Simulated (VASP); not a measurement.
# Cr (Im-3m) in VASP: single point with PBE

Aim: the single point of Cr with PBE.

All numbers are computed with VASP 6.6.1; they aren't measurements. Logs are shortened: lines on timing, memory, paths and dates and some standing lists are left out, and cuts for length are marked.

## 1. The cell of the first run

It takes space group Im-3m (No. 229, cubic). Conventional cell: a = 2.848 Å, b = 2.848 Å, c = 2.848 Å, α = 90.00°, β = 90.00°, γ = 90.00°. Within 3.3 Å of Cr (site symmetry m-3m) lie 14 Cr at 2.47 to 2.85 Å.

## 2. Single point, PBE

INCAR reads:

```
SYSTEM = Cr
ALGO = Normal ; EDIFF = 1E-6
ENCUT = 520 ; GGA = PE
ISIF = 2 ; ISMEAR = 0
LASPH = .True. ; LCHARG = .False.
LREAL = .False. ; LWAVE = .False.
NBANDS = 12 ; NELM = 80
PREC = Accurate ; SIGMA = 0.1
```

KPOINTS reads:

```
k-points
0
Gamma
  12 12 24
  0 0 0
```

POSCAR reads:

```
Cr
1.0
    2.8478300082      0.0000000000      0.0000000000
    0.0000000000      2.8478300082      0.0000000000
    1.4239150041     -1.4239150041      1.4239150041
Cr
1
Direct
    0.0000000000      0.0000000000      0.0000000000
```

Potentials or basis: VASP PAW PBE potentials, release 64 (Cr_pv).

On the command line:

```console
$ cat potpaw_PBE.64/Cr_pv/POTCAR > POTCAR
$ mpirun -np 1 vasp_std > vasp.out
```

OUTCAR:

```text
SYSTEM = Cr
   EDIFF = 1E-6
   ENCUT = 520
   GGA = PE
   ISIF = 2
   ISMEAR = 0
   LASPH = .True.
   LREAL = .False.
   NELM = 80
   PREC = Accurate

 ion  position               nearest neighbor table
   1  0.000  0.000  0.000-

  LATTYP: Found a body centered cubic cell.
 ALAT       =     2.8478300082

  Lattice vectors:

 A1 = (  -1.4239150041,   1.4239150041,  -1.4239150041)
 A2 = (  -1.4239150041,  -1.4239150041,   1.4239150041)
 A3 = (   1.4239150041,   1.4239150041,   1.4239150041)

Analysis of symmetry for initial positions (statically):
=====================================================================
 Subroutine PRICEL returns:
 Original cell was already a primitive cell.

 Routine SETGRP: Setting up the symmetry group for a
 body centered cubic supercell.

 Subroutine GETGRP returns: Found 48 space group operations
 (whereof 48 operations were pure point group operations)
 out of a pool of 48 trial point group operations.

The static configuration has the point symmetry O_h .

Analysis of symmetry for dynamics (positions and initial velocities):
=====================================================================
 Subroutine PRICEL returns:
 Original cell was already a primitive cell.

 Routine SETGRP: Setting up the symmetry group for a
 body centered cubic supercell.

 Subroutine GETGRP returns: Found 48 space group operations
 (whereof 48 operations were pure point group operations)
 out of a pool of 48 trial point group operations.

The dynamic configuration has the point symmetry O_h .

 Subroutine INISYM returns: Found 48 space group operations
 (whereof 48 operations are pure point group operations),
 and found     1 'primitive' translations

----------------------------------------------------------------------------------------

                                     Primitive cell

  volume of cell :      11.5481

  direct lattice vectors                    reciprocal lattice vectors
     2.847830008  0.000000000  0.000000000     0.351144555  0.000000000 -0.351144555
     0.000000000  2.847830008  0.000000000     0.000000000  0.351144555  0.351144555
     1.423915004 -1.423915004  1.423915004     0.000000000  0.000000000  0.702289109

  length of vectors
     2.847830008  2.847830008  2.466293133     0.496593392  0.496593392  0.702289109

  position of ions in fractional coordinates (direct lattice)
     0.000000000  0.000000000  0.000000000

  ion indices of the primitive-cell ions
   primitive index   ion index
                 1           1

----------------------------------------------------------------------------------------

 KPOINTS: k-points

Automatic generation of k-mesh.
 Grid dimensions read from file:
 generate k-points for:   12   12   24

 Generating k-lattice:

  Cartesian coordinates                     Fractional coordinates (reciprocal lattice)
     0.029262046  0.000000000 -0.029262046     0.083333333  0.000000000  0.000000000
     0.000000000  0.029262046  0.029262046     0.000000000  0.083333333  0.000000000
     0.000000000  0.000000000  0.029262046     0.000000000  0.000000000  0.041666667

  Length of vectors
     0.041382783  0.041382783  0.029262046

  Shift w.r.t. Gamma in fractional coordinates (k-lattice)
     0.000000000  0.000000000  0.000000000

 Subroutine IBZKPT returns following result:
 ===========================================

 Found    140 irreducible k-points:

 Following reciprocal coordinates:
            Coordinates               Weight
  0.000000  0.000000  0.000000      1.000000
  0.083333  0.000000  0.000000     12.000000
  0.166667  0.000000  0.000000     12.000000
  0.250000  0.000000  0.000000     12.000000
  0.333333  0.000000  0.000000     12.000000
  0.416667  0.000000  0.000000     12.000000
[... 16 lines left out ...]
  0.333333  0.000000  0.041667     24.000000
  0.416667  0.000000  0.041667     24.000000
 [... further k-points ...]
   k-points           NKPTS =    140   k-points in BZ     NKDIM =    140   number of bands    NBANDS=     12
   number of dos      NEDOS =    301   number of ions     NIONS =      1
   total plane-waves  NPLWV =  10368
   dimension x,y,z NGX =    24 NGY =   24 NGZ =   18
   dimension x,y,z NGXF=    48 NGYF=   48 NGZF=   36
   ions per type =               1
   NGX,Y,Z   is equivalent  to a cutoff of  14.01, 14.01, 12.13 a.u.
   NGXF,Y,Z  is equivalent  to a cutoff of  28.02, 28.02, 24.27 a.u.
 SYSTEM =  Cr
   PREC   = accura    normal or accurate (medium, high low for compatibility)
   ISTART =      0    job   : 0-new  1-cont  2-samecut
   ICHARG =      2    charge: 1-file 2-atom 10-const
   ISPIN  =      1    spin polarized calculation?
   LNONCOLLINEAR =      F non collinear calculations
   LSORBIT =      F    spin-orbit coupling
   LASPH  =      T    aspherical Exc in radial PAW
   ENCUT  =  520.0 eV  38.22 Ry    6.18 a.u.   5.30  5.30  4.59*2*pi/ulx,y,z
   NELM   =     80;   NELMIN=  2; NELMDL= -5     # of ELM steps
   EDIFF  = 0.1E-05   stopping-criterion for ELM
   LREAL  =      F    real-space projection
   EDIFFG = 0.1E-04   stopping-criterion for IOM
   NSW    =      0    number of steps for IOM
   IBRION =     -1    ionic relax: 0-MD 1-quasi-New 2-CG
   NFREE  =      0    steps in history (QN), initial steepest desc. (CG)
   ISIF   =      2    stress and relaxation
   ISYM   =      2    0-nonsym 1-usesym 2-fastsym
   POTIM  = 0.5000    time-step for ionic-motion
   TEBEG  =    0.0;   TEEND  =   0.0 temperature during run
   PSTRESS=    0.0 pullay stress
   NELECT =      12.0000    total number of electrons
   NUPDOWN=      -1.0000    fix difference up-down
   EMIN   =  10.00;   EMAX   =-10.00  energy-range for DOS
   EFERMI =   0.00;   METHOD = LEGACY
   ISMEAR =     0;   SIGMA  =   0.10  broadening in eV -4-tet -1-fermi 0-gaus
   EFERMI_NEDOS =   21; number of points for ismear=-14 and -15
   IALGO  =     38    algorithm
   IMIX   =      4    mixing-type and parameters
     AMIX     =   0.40;   BMIX     =  1.00
     AMIX_MAG =   1.60;   BMIX_MAG =  1.00
  volume/ion in A,a.u.               =      11.55        77.93
  Fermi-wavevector in a.u.,A,eV,Ry     =   1.658178  3.133502 37.409963  2.749555
  Thomas-Fermi vector in A             =   2.745804
   LORBIT       =      0    0 simple, 1 ext, 2 COOP (PROOUT), +10 PAW based schemes
   GGA     = PE    functional components
   LHFCALC =     F    Hartree Fock is set to
   AEXX    =    0.0000 exact exchange contribution
   IVDW    =     0    specifies the selected vdW correction
   LEPSILON=     F    determine dielectric tensor
   LRPA    =     F    only Hartree local field effects (RPA)
 non-spin polarized calculation
 Gauss-broadening in eV      SIGMA  =   0.10
  energy-cutoff  :      520.00
  volume of cell :       11.55
 maximum number of plane-waves:       323
 NGX is ok and might be reduce to    24
   NGX = 11   NGY = 11   NGZ =  9

 number of electron      11.9999997 magnetization

 Free energy of the ion-electron system (eV)
  ---------------------------------------------------
  ext. energy  EPLUGINS =         0.00000000
  ---------------------------------------------------
  free energy    TOTEN  =        -9.51832703 eV

  energy without entropy =       -9.51502006  energy(sigma->0) =       -9.51667355

 E-fermi :  11.0247     XC(G=0): -13.6749

 val. band max:       10.9735969154   @ k =   0.0000   0.0000   0.2917
 cond. band min:      11.0268376105   @ k =  -0.4167   0.0000   0.2500
 fundamental gap:      0.0532406952
 Fermi energy:        11.0247134739

 k-point     1 :       0.0000    0.0000    0.0000
  band No.  band energies     occupation
      1     -31.7487      2.00000
      2     -31.7487      2.00000
      3     -31.7487      2.00000
      4       3.1181      2.00000
      5      10.0656      2.00000
      6      10.0656      2.00000
      7      10.0656      2.00000
      8      12.1200      0.00000
      9      12.1200      0.00000
     10      18.0859      0.00000
     11      33.2800      0.00000
     12      33.2800      0.00000

 k-point     2 :       0.0833    0.0000    0.0000
  band No.  band energies     occupation
      1     -31.8128      2.00000
      2     -31.7683      2.00000
      3     -31.7490      2.00000
      4       3.4212      2.00000
      5       9.9491      2.00000
      6      10.0430      2.00000
      7      10.2710      2.00000
      8      11.9951      0.00000
      9      12.1286      0.00000
     10      18.0858      0.00000
     11      32.5720      0.00000
     12      33.1707      0.00000

 k-point     3 :       0.1667    0.0000    0.0000
  band No.  band energies     occupation
      1     -31.9859      2.00000
      2     -31.8218      2.00000
      3     -31.7501      2.00000
      4       4.2689      2.00000
      5       9.6418      2.00000
      6       9.9178      2.00000
      7      10.8565      1.98265
      8      11.7957      0.00000
      9      12.1618      0.00000
     10      18.0856      0.00000
     11      30.6212      0.00000
     12      32.4437      0.00000

 k-point     4 :       0.2500    0.0000    0.0000
  band No.  band energies     occupation
      1     -32.2174      2.00000
      2     -31.8942      2.00000
      3     -31.7516      2.00000
      4       5.4233      2.00000
      5       9.2453      2.00000
      6       9.7509      2.00000
      7      11.7242      0.00000
      8      11.7913      0.00000
      9      12.2306      0.00000
     10      18.0852      0.00000
     11      27.8073      0.00000
     12      30.9901      0.00000

 k-point     5 :       0.3333    0.0000    0.0000
  band No.  band energies     occupation
      1     -32.4436      2.00000
      2     -31.9660      2.00000
      3     -31.7532      2.00000
      4       6.3165      2.00000
      5       8.8721      2.00000
      6      10.1178      2.00000
      7      11.9559      0.00000
      8      12.3288      0.00000
      9      12.6949      0.00000
     10      18.0842      0.00000
     11      24.7289      0.00000
     12      29.4976      0.00000
[... 228 lines left out ...]
      1     -31.8900      2.00000
      2     -31.7967      2.00000
      3     -31.7627      2.00000
      4       3.8587      2.00000
      5       9.8573      2.00000
      6      10.0077      2.00000
      7      10.5035      2.00000
      8      11.7503      0.00000
      9      12.2266      0.00000
     10      18.0857      0.00000
     11      31.5955      0.00000
     12      33.0757      0.00000

 k-point    22 :       0.2500    0.0000    0.0417
  band No.  band energies     occupation
      1     -32.0981      2.00000
      2     -31.8622      2.00000
      3     -31.7636      2.00000
      4       4.8993      2.00000
      5       9.4961      2.00000
      6       9.8247      2.00000
      7      11.2481      0.00158
      8      11.6051      0.00000
      9      12.2991      0.00000
     10      18.0854      0.00000
     11      29.3102      0.00000
     12      31.7572      0.00000

 k-point    23 :       0.3333    0.0000    0.0417
  band No.  band energies     occupation
      1     -32.3330      2.00000
      2     -31.9370      2.00000
      3     -31.7645      2.00000
      4       6.0082      2.00000
      5       9.1029      2.00000
      6       9.7787      2.00000
      7      11.7344      0.00000
      8      12.1982      0.00000
      9      12.3998      0.00000
     10      18.0849      0.00000
     11      26.3049      0.00000
     12      30.1935      0.00000

 k-point    24 :       0.4167    0.0000    0.0417
  band No.  band energies     occupation
      1     -32.5320      2.00000
      2     -32.0013      2.00000
      3     -31.7653      2.00000
      4       6.5537      2.00000
      5       8.7807      2.00000
      6      10.4551      2.00000
      7      11.9813      0.00000
      8      12.5878      0.00000
      9      13.1265      0.00000
     10      18.0834      0.00000
     11      23.3290      0.00000
     12      28.9197      0.00000

 [... further k-points ...]

------------------------ aborting loop because EDIFF is reached ----------------------------------------

  FORCE on cell =-STRESS in cart. coord.  units (eV):
  Direction    XX          YY          ZZ          XY          YZ          ZX
  --------------------------------------------------------------------------------------
  -------------------------------------------------------------------------------------
  Total       -0.0380505     -0.0380505     -0.0380505      0.0000000      0.0000000     -0.0000000
  in kB       -5.2790799     -5.2790799     -5.2790799      0.0000000      0.0000000     -0.0000000
  external PRESSURE =      -5.2790799 kB  Pullay stress =       0.0000000 kB

 VOLUME and BASIS-vectors are now :
 -----------------------------------------------------------------------------
  energy-cutoff  :      520.00
  volume of cell :       11.55
      direct lattice vectors                 reciprocal lattice vectors
     2.847830008  0.000000000  0.000000000     0.351144555  0.000000000 -0.351144555
     0.000000000  2.847830008  0.000000000     0.000000000  0.351144555  0.351144555
     1.423915004 -1.423915004  1.423915004     0.000000000  0.000000000  0.702289109

 POSITION                                       TOTAL-FORCE (eV/Angst)
 -----------------------------------------------------------------------------------
      0.00000      0.00000      0.00000        -0.000000      0.000000      0.000000
 -----------------------------------------------------------------------------------
    total drift:                                0.000000     -0.000000      0.000000

  FREE ENERGIE OF THE ION-ELECTRON SYSTEM (eV)
  ---------------------------------------------------
  free  energy   TOTEN  =        -9.5183270302 eV

  energy  without entropy=       -9.5150200634  energy(sigma->0) =       -9.51667355
```

Run time: 14 s. Hardware: 1 thread of Intel Xeon 8259CL, shared host; peak memory 0.14 GiB.

Results:

| Item | Value |
| --- | --- |
| Free energy | -9.5183 eV |
| Pressure | -0.5 GPa |
| Band gap on the k mesh | zero (bands 6 and 7 overlap by 3.36 eV) |

Levels at points of the mesh, in eV from the Fermi level:
| k point | band 4 | band 5 | band 6 | band 7 | band 8 | band 9 |
| --- | --- | --- | --- | --- | --- | --- |
| (0.00, 0.00, 0.00) | -7.91 | -0.96 | -0.96 | -0.96 | 1.10 | 1.10 |
| (0.50, 0.00, 0.00) | -4.48 | -2.51 | 1.07 | 1.09 | 1.43 | 2.79 |
| (0.00, 0.00, 0.50) | -4.36 | -4.36 | 2.40 | 2.40 | 2.40 | 7.06 |

Caveat: an empty level that is flat over the whole mesh can mark a ghost state of the potentials, or a narrow d or f band; the run has no spin polarisation. Spin polarisation is off, so any magnetic state and its effect on volume and gap are missing.
